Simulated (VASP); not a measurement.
# TePdSe (P3m1) in VASP: further runs, part 2 of 2

VASP 6.6.1. The steps go on from the part before.

**4. Single point, LDA**

The input, INCAR:

```
SYSTEM = TePdSe
PREC = Accurate
ENCUT = 500
EDIFF = 1E-6
ISMEAR = 1
SIGMA = 0.2
LREAL = .False.
LASPH = .True.
NELM = 120
ALGO = Normal
ISIF = 2
LWAVE = .False.
LCHARG = .False.
GGA = CA
NBANDS = 18
GGA_COMPAT = .False.
```

The input, KPOINTS:

```
regular mesh
0
Gamma
  10 10 7
  0 0 0
```

The input, POSCAR:

```
TePdSe
1.0
    3.9274420000      0.0000000000      0.0000000000
   -1.9637210000      3.4012650000      0.0000000000
    0.0000000000      0.0000000000      5.0288940000
Te Pd Se
1 1 1
Direct
    0.0000000000      0.0000000000      0.7305490000
    0.3333333333      0.6666666667      0.0089110000
    0.6666666667      0.3333333333      0.2605410000
```

Potentials or basis: VASP PAW LDA potentials, release 64 (Te, Pd, Se).

Run with:

```
cat potpaw_LDA.64/Te/POTCAR potpaw_LDA.64/Pd/POTCAR potpaw_LDA.64/Se/POTCAR > POTCAR
mpirun -np 1 vasp_std > vasp.out
```

OUTCAR:

```text
SYSTEM = TePdSe
   PREC = Accurate
   ENCUT = 500
   EDIFF = 1E-6
   ISMEAR = 1
   LREAL = .False.
   LASPH = .True.
   NELM = 120
   ISIF = 2
   GGA = CA

 ion  position               nearest neighbor table
   1  0.000  0.000  0.731-   2 2.66   2 2.66   2 2.66
   2  0.333  0.667  0.009-   3 2.60   3 2.60   3 2.60   1 2.66   1 2.66   1 2.66
   3  0.667  0.333  0.261-   2 2.60   2 2.60   2 2.60

  LATTYP: Found a hexagonal cell.
 ALAT       =     3.9274420000
 C/A-ratio  =     1.2804502269

  Lattice vectors:

 A1 = (   3.9274420000,   0.0000000000,   0.0000000000)
 A2 = (  -1.9637210000,   3.4012650000,   0.0000000000)
 A3 = (   0.0000000000,   0.0000000000,   5.0288940000)

Analysis of symmetry for initial positions (statically):
=====================================================================
 Subroutine PRICEL returns:
 Original cell was already a primitive cell.

 Routine SETGRP: Setting up the symmetry group for a
 hexagonal supercell.

 Subroutine GETGRP returns: Found  6 space group operations
 (whereof  6 operations were pure point group operations)
 out of a pool of 24 trial point group operations.

The static configuration has the point symmetry C_3v.

Analysis of symmetry for dynamics (positions and initial velocities):
=====================================================================
 Subroutine PRICEL returns:
 Original cell was already a primitive cell.

 Routine SETGRP: Setting up the symmetry group for a
 hexagonal supercell.

 Subroutine GETGRP returns: Found  6 space group operations
 (whereof  6 operations were pure point group operations)
 out of a pool of 24 trial point group operations.

The dynamic configuration has the point symmetry C_3v.

 Subroutine INISYM returns: Found  6 space group operations
 (whereof  6 operations are pure point group operations),
 and found     1 'primitive' translations

----------------------------------------------------------------------------------------

                                     Primitive cell

  volume of cell :      67.1773

  direct lattice vectors                    reciprocal lattice vectors
     3.927442000  0.000000000  0.000000000     0.254618655  0.147004129  0.000000000
    -1.963721000  3.401265000  0.000000000     0.000000000  0.294008259  0.000000000
     0.000000000  0.000000000  5.028894000     0.000000000  0.000000000  0.198850881

  length of vectors
     3.927442000  3.927442395  5.028894000     0.294008288  0.294008259  0.198850881

  position of ions in fractional coordinates (direct lattice)
     0.000000000  0.000000000  0.730549000
     0.333333333  0.666666667  0.008911000
     0.666666667  0.333333333  0.260541000

  ion indices of the primitive-cell ions
   primitive index   ion index
                 1           1
                 2           2
                 3           3

----------------------------------------------------------------------------------------

 KPOINTS: regular mesh

Automatic generation of k-mesh.
 Grid dimensions read from file:
 generate k-points for:   10   10    7

 Generating k-lattice:

  Cartesian coordinates                     Fractional coordinates (reciprocal lattice)
     0.025461866  0.014700413  0.000000000     0.100000000  0.000000000  0.000000000
     0.000000000  0.029400826  0.000000000     0.000000000  0.100000000  0.000000000
     0.000000000  0.000000000  0.028407269     0.000000000  0.000000000  0.142857143

  Length of vectors
     0.029400829  0.029400826  0.028407269

  Shift w.r.t. Gamma in fractional coordinates (k-lattice)
     0.000000000  0.000000000  0.000000000

 Subroutine IBZKPT returns following result:
 ===========================================

 Found     80 irreducible k-points:

 Following reciprocal coordinates:
            Coordinates               Weight
  0.000000  0.000000  0.000000      1.000000
  0.100000 -0.000000  0.000000      6.000000
  0.200000 -0.000000  0.000000      6.000000
  0.300000 -0.000000  0.000000      6.000000
  0.400000 -0.000000  0.000000      6.000000
  0.500000 -0.000000  0.000000      3.000000
[... 16 lines left out ...]
  0.000000  0.400000  0.142857      6.000000
  0.500000 -0.000000  0.142857      6.000000
 [... further k-points ...]
   k-points           NKPTS =     80   k-points in BZ     NKDIM =     80   number of bands    NBANDS=     18
   number of dos      NEDOS =    301   number of ions     NIONS =      3
   total plane-waves  NPLWV =  36000
   dimension x,y,z NGX =    30 NGY =   30 NGZ =   40
   dimension x,y,z NGXF=    60 NGYF=   60 NGZF=   80
   ions per type =               1   1   1
   NGX,Y,Z   is equivalent  to a cutoff of  12.70, 12.70, 13.22 a.u.
   NGXF,Y,Z  is equivalent  to a cutoff of  25.40, 25.40, 26.45 a.u.
 SYSTEM =  TePdSe
   PREC   = accura    normal or accurate (medium, high low for compatibility)
   ISTART =      0    job   : 0-new  1-cont  2-samecut
   ICHARG =      2    charge: 1-file 2-atom 10-const
   ISPIN  =      1    spin polarized calculation?
   LNONCOLLINEAR =      F non collinear calculations
   LSORBIT =      F    spin-orbit coupling
   LASPH  =      T    aspherical Exc in radial PAW
   ENCUT  =  500.0 eV  36.75 Ry    6.06 a.u.   7.16  7.16  9.17*2*pi/ulx,y,z
   NELM   =    120;   NELMIN=  2; NELMDL= -5     # of ELM steps
   EDIFF  = 0.1E-05   stopping-criterion for ELM
   LREAL  =      F    real-space projection
   EDIFFG = 0.1E-04   stopping-criterion for IOM
   NSW    =      0    number of steps for IOM
   IBRION =     -1    ionic relax: 0-MD 1-quasi-New 2-CG
   NFREE  =      0    steps in history (QN), initial steepest desc. (CG)
   ISIF   =      2    stress and relaxation
   ISYM   =      2    0-nonsym 1-usesym 2-fastsym
   POTIM  = 0.5000    time-step for ionic-motion
   TEBEG  =    0.0;   TEEND  =   0.0 temperature during run
   PSTRESS=    0.0 pullay stress
   NELECT =      22.0000    total number of electrons
   NUPDOWN=      -1.0000    fix difference up-down
   EMIN   =  10.00;   EMAX   =-10.00  energy-range for DOS
   EFERMI =   0.00;   METHOD = LEGACY
   ISMEAR =     1;   SIGMA  =   0.20  broadening in eV -4-tet -1-fermi 0-gaus
   EFERMI_NEDOS =   21; number of points for ismear=-14 and -15
   IALGO  =     38    algorithm
   IMIX   =      4    mixing-type and parameters
     AMIX     =   0.40;   BMIX     =  1.00
     AMIX_MAG =   1.60;   BMIX_MAG =  1.00
  volume/ion in A,a.u.               =      22.39       151.11
  Fermi-wavevector in a.u.,A,eV,Ry     =   1.128430  2.132424 17.325052  1.273355
  Thomas-Fermi vector in A             =   2.265120
   LORBIT       =      0    0 simple, 1 ext, 2 COOP (PROOUT), +10 PAW based schemes
   GGA     = CA    functional components
   LHFCALC =     F    Hartree Fock is set to
   AEXX    =    0.0000 exact exchange contribution
   IVDW    =     0    specifies the selected vdW correction
   LEPSILON=     F    determine dielectric tensor
   LRPA    =     F    only Hartree local field effects (RPA)
 non-spin polarized calculation
 Methfessel and Paxton  Order N= 1 SIGMA  =   0.20
  energy-cutoff  :      500.00
  volume of cell :       67.18
 maximum number of plane-waves:      1729
 NGX is ok and might be reduce to    30
   NGX = 15   NGY = 15   NGZ = 19

 number of electron      21.9999998 magnetization

 Free energy of the ion-electron system (eV)
  ---------------------------------------------------
  ext. energy  EPLUGINS =         0.00000000
  ---------------------------------------------------
  free energy    TOTEN  =       -15.51102905 eV

  energy without entropy =      -15.50859380  energy(sigma->0) =      -15.51021730

 E-fermi :   6.9295     XC(G=0): -10.7672

 val. band max:        6.9254975778   @ k =   0.1000  -0.0000   0.1429
 cond. band min:       6.9379844775   @ k =   0.3000   0.3000   0.0000
 fundamental gap:      0.0124868998
 Fermi energy:         6.9294827595

 k-point     1 :       0.0000    0.0000    0.0000
  band No.  band energies     occupation
      1      -7.2853      2.00000
      2      -4.1209      2.00000
      3       0.8813      2.00000
      4       1.8480      2.00000
      5       1.8480      2.00000
      6       3.6486      2.00000
[... 10 lines left out ...]
     17      13.9732      0.00000
     18      17.0276      0.00000
[... 463 lines left out ...]
 k-point    24 :       0.5000   -0.0000    0.1429
  band No.  band energies     occupation
      1      -6.1213      2.00000
      2      -4.5103      2.00000
      3       1.0305      2.00000
      4       2.3405      2.00000
      5       2.3505      2.00000
      6       3.6394      2.00000
[... 10 lines left out ...]
     17      14.9538      0.00000
     18      17.0874      0.00000

 [... further k-points ...]
[... 5 lines left out ...]
  --------------------------------------------------------------------------------------
  -------------------------------------------------------------------------------------
  Total       -2.1252921     -2.1252927     -2.1167404      0.0000000      0.0000000     -0.0000000
  in kB      -50.6881553    -50.6881689    -50.4841962      0.0000000      0.0000000     -0.0000000
  external PRESSURE =     -50.6201735 kB  Pullay stress =       0.0000000 kB

 VOLUME and BASIS-vectors are now :
 -----------------------------------------------------------------------------
  energy-cutoff  :      500.00
  volume of cell :       67.18
      direct lattice vectors                 reciprocal lattice vectors
     3.927442000  0.000000000  0.000000000     0.254618655  0.147004129  0.000000000
    -1.963721000  3.401265000  0.000000000     0.000000000  0.294008259  0.000000000
     0.000000000  0.000000000  5.028894000     0.000000000  0.000000000  0.198850881

 POSITION                                       TOTAL-FORCE (eV/Angst)
 -----------------------------------------------------------------------------------
      0.00000      0.00000      3.67385        -0.000000     -0.000000      0.160110
     -0.00000      2.26751      0.04481        -0.000000      0.000000      0.055573
      1.96372      1.13375      1.31023         0.000000      0.000000     -0.215683
 -----------------------------------------------------------------------------------
    total drift:                               -0.000000     -0.000001     -0.000074

  FREE ENERGIE OF THE ION-ELECTRON SYSTEM (eV)
  ---------------------------------------------------
  free  energy   TOTEN  =       -15.5110290454 eV

  energy  without entropy=      -15.5085938000  energy(sigma->0) =      -15.51021730
```

stdout:

```text
POSCAR found type information on POSCAR TePdSe
 POSCAR found :  3 types and       3 ions
 scaLAPACK will be used
 LDA part: xc-table for (Slater(with rela. corr.)+CA(PZ))
 , standard interpolation
 POSCAR, INCAR and KPOINTS ok, starting setup
 FFT: planning ... GRIDC
 FFT: planning ... GRID_SOFT
 FFT: planning ... GRID
 WAVECAR not read
 entering main loop
```

Run time: 87 s. Hardware: 1 thread of Intel Xeon 8481C, shared host; peak memory 0.24 GiB.

What came out:

| Quantity | Value |
| --- | --- |
| Free energy | -15.5110 eV |
| Pressure | -5.1 GPa |
| Largest force | 0.216 eV/Å |
| Band gap on the k mesh | zero (bands 11 and 12 overlap by 1.34 eV) |

Forces in eV/Å, atoms in the order of the input:
```
Te   0.000  0.000  0.160
Pd   0.000  0.000  0.056
Se   0.000  0.000 -0.216
```

Levels at points of the mesh, in eV from the Fermi level:
```tsv
k point	band 8	band 9	band 10	band 11	band 12	band 13	band 14	band 15
(0.00, 0.00, 0.00)	-2.17	-0.30	-0.30	0.96	0.96	1.50	3.33	5.20
(0.50, 0.00, 0.00)	-3.07	-2.94	-2.77	-2.28	0.23	2.26	4.56	6.23
```

Caveat: the cell stands under tension; spin-orbit coupling is left out, which moves the levels of the heavy elements.

**5. Single point, LDA**

The input, INCAR:

```
PREC = Accurate ; ENCUT = 500
EDIFF = 1E-6 ; ISMEAR = 1
SIGMA = 0.1 ; LREAL = False
LASPH = True ; NELM = 120
ALGO = Normal ; ISIF = 2
LWAVE = False ; LCHARG = False
NBANDS = 18 ; GGA_COMPAT = False
```

The input, KPOINTS:

```
Automatic mesh
0
Gamma
  10 10 7
```

POSCAR is that of step 4.

Run with:

```
cat potpaw_LDA.64/Te/POTCAR potpaw_LDA.64/Pd/POTCAR potpaw_LDA.64/Se/POTCAR > POTCAR
mpirun -np 1 vasp_std > vasp.out
```

It took 1.7 min on 1 thread of Intel Xeon 8481C, shared host; peak memory 0.24 GiB.

It converged, with:

* Free energy: -15.5096 eV
* Pressure: -5.1 GPa
* Largest force: 0.215 eV/Å
* Band gap on the k mesh: zero (bands 11 and 12 overlap by 1.34 eV)

Forces in eV/Å, atoms in the order of the input:
```
Te   0.000  0.000  0.157
Pd   0.000  0.000  0.058
Se   0.000  0.000 -0.215
```

Levels at points of the mesh, in eV from the Fermi level:
| k point | band 9 | band 10 | band 11 | band 12 | band 13 | band 14 |
| --- | --- | --- | --- | --- | --- | --- |
| (0.00, 0.00, 0.00) | -0.28 | -0.28 | 0.97 | 0.97 | 1.51 | 3.35 |
| (0.50, 0.00, 0.00) | -2.93 | -2.76 | -2.27 | 0.25 | 2.27 | 4.58 |

Caveat: the cell stands under tension; spin-orbit coupling is left out, which moves the levels of the heavy elements.

**6. Overview**

| smearing | gap on the mesh (eV) | pressure (GPa) | largest force (eV/Å) |
| --- | --- | --- | --- |
| methfessel-paxton 0.5 eV | none | -5.1 | 0.21 |
| methfessel-paxton 0.3 eV | none | -5.1 | 0.22 |
| methfessel-paxton 0.2 eV | none | -5.1 | 0.22 |
| methfessel-paxton 0.1 eV | none | -5.1 | 0.21 |

Alike in all rows: task single point; level LDA; potentials or basis VASP PAW LDA potentials, release 64 (Te, Pd, Se); no spin polarisation; cell as given; k mesh 10 × 10 × 7; cutoff (eV) 500.

Caveats: the cell stands under tension; spin-orbit coupling is left out, which moves the levels of the heavy elements.

Total energies depend on the potentials used, so only differences within one code and one set of settings carry meaning.
